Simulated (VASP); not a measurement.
A run of VASP 6.6.1:

The input POSCAR:

```
S
1.0
    0.0000000000      2.8900000000      2.8900000000
    2.8900000000      0.0000000000      2.8900000000
    2.8900000000      2.8900000000      0.0000000000
S
2
Direct
    0.0000000000      0.0000000000      0.0000000000
    0.2500000000      0.2500000000      0.2500000000
```

INCAR.step1

```
SYSTEM = S
ALGO = Normal ; EDIFF = 1E-5
EDIFFG = -0.005 ; ENCUT = 550
GGA = PE ; GGA_COMPAT = .FALSE.
IBRION = 2 ; ISIF = 3
ISMEAR = -1 ; LASPH = .TRUE.
LCHARG = .FALSE. ; LREAL = .FALSE.
LWAVE = .TRUE. ; NELM = 120
NELMIN = 4 ; NSW = 100
PREC = Accurate ; SIGMA = 0.05
```

INCAR.step2

```
SYSTEM = S
ALGO = Normal ; EDIFF = 1E-7
EDIFFG = -0.01 ; ENCUT = 550
GGA_COMPAT = .FALSE. ; IBRION = 2
ISIF = 3 ; ISMEAR = -1
ISTART = 1 ; LASPH = .TRUE.
LCHARG = .FALSE. ; LMIXTAU = .TRUE.
LREAL = .FALSE. ; LWAVE = .FALSE.
METAGGA = R2SCAN ; NELM = 120
NELMIN = 4 ; NSW = 80
PREC = Accurate ; SIGMA = 0.05
```

File KPOINTS:

```
k-points
0
G
  7 7 7
  0 0 0
```

Potentials or basis: VASP PAW PBE potentials, release 64 (S).

Run with:

```console
$ cat potpaw_PBE.64/S/POTCAR > POTCAR
$ cp INCAR.step1 INCAR
$ mpirun -np 1 vasp_std > vasp.out
$ cp INCAR.step2 INCAR
$ mpirun -np 1 vasp_std > vasp.out
```

Hardware: 1 thread of Intel Xeon 8481C, with other jobs on the host.

Problem. How long does it take, and how much memory?

Solution. Run time: 84 s on 1 thread of Intel Xeon 8481C, with other jobs on the host, peak memory 0.18 GiB. Counts: k points 20, ion steps 3.
